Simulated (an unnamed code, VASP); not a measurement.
**Two plane-wave programs on Al2Ru**

INCAR

```
SYSTEM = Al2Ru
PREC = Accurate ; ENCUT = 520
EDIFF = 1E-6 ; ISMEAR = 0
SIGMA = 0.01 ; LREAL = .False.
LASPH = .True. ; NELM = 100
ALGO = Normal ; ISIF = 2
LWAVE = .False. ; LCHARG = .True.
GGA = PS ; LVHAR = .True.
NBANDS = 29 ; KPAR = 2
```

File KPOINTS:

```
Automatic mesh
0
Gamma
  10 10 10
  0 0 0
```

Contents of POSCAR:

```
Al2Ru
1.0
    0.0348887314      4.0468354019      4.3850793490
    2.3626917426      0.0205655998      4.3850793490
    2.3975804740      4.0674010017      0.0000000000
Al Ru
4 2
Direct
    0.0804684108      0.4203898657      0.0767168913
    0.4203898657      0.0804684108      0.4224248322
    0.1695315892      0.8296101343      0.1732831087
    0.8296101343      0.1695315892      0.8275751678
    0.7497739425      0.7497739425      0.7502260575
    0.5002260575      0.5002260575      0.4997739425
```

Input for the unnamed code:

```yaml
crystal:
  lattice:
    - [0.0348887314, 4.0468354019, 4.385079349]
    - [2.3626917426, 0.0205655998, 4.385079349]
    - [2.397580474, 4.0674010017, 0.0]
  atoms:
    - { symbol: Al, position: [0.0804684108, 0.4203898657, 0.0767168913] }
    - { symbol: Al, position: [0.4203898657, 0.0804684108, 0.4224248322] }
    - { symbol: Al, position: [0.1695315892, 0.8296101343, 0.1732831087] }
    - { symbol: Al, position: [0.8296101343, 0.1695315892, 0.8275751678] }
    - { symbol: Ru, position: [0.7497739425, 0.7497739425, 0.7502260575] }
    - { symbol: Ru, position: [0.5002260575, 0.5002260575, 0.4997739425] }
basis:
  ecutwfc: 420
kpoints:
  mp_grid: { grid: [10, 10, 10] }
  band_path: { path: [VBM, CBM], npoints: 2 }
hamiltonian:
  xc: pbesol
scf:
  occupations: { method: gaussian, width: 0.01 }
output:
  forces: true
  stress: true
  eigenvalues: true
checkpoint:
  read: start.run
  write: ck
  compress: false
  write_wavefunctions: false
  write_every: 100000
```

Alike in both runs: task single point; functional PBEsol; k mesh 10 × 10 × 10; occupations gaussian, width 0.01 eV; no spin polarisation.

```csv
,VASP,unnamed code
version,VASP 6.6.1,unnamed code
potentials or method,"VASP PAW PBE potentials, release 64 (Al, Ru_pv)","scalar-relativistic, plane waves, PAW"
plane-wave cutoff (eV),520,420
valence electrons in the cell,40,44
```

```tsv
	VASP	unnamed code	unnamed code less VASP
gap on the k mesh at the Fermi level (eV)	0.09	0.09	+0.001
least direct gap on the mesh (eV)	1.16	1.16	+0.001
pressure (GPa)	-3.0	-3.1	-0.09
traceless stress, the component that is largest in VASP (GPa)	-1.84	-1.81	+0.027
```

VASP's potentials were made for PBE, not for PBEsol. VASP's potentials hold 40 valence electrons a cell and the unnamed code's 44, so a difference there can come from the potentials and not from the codes.

How long it took:

- unnamed code: 39 s of wall time on 1 thread of an Arm Neoverse V2, started by `dft run input.yaml --threads 1 --pin off --max-ram 2560MiB --backend cpu --events-out ev --progress --plain --runs-dir out`.

Each time is that of a single run on a shared host, so it is rough. A time includes anything else that the run computed. The unnamed code was a development build.
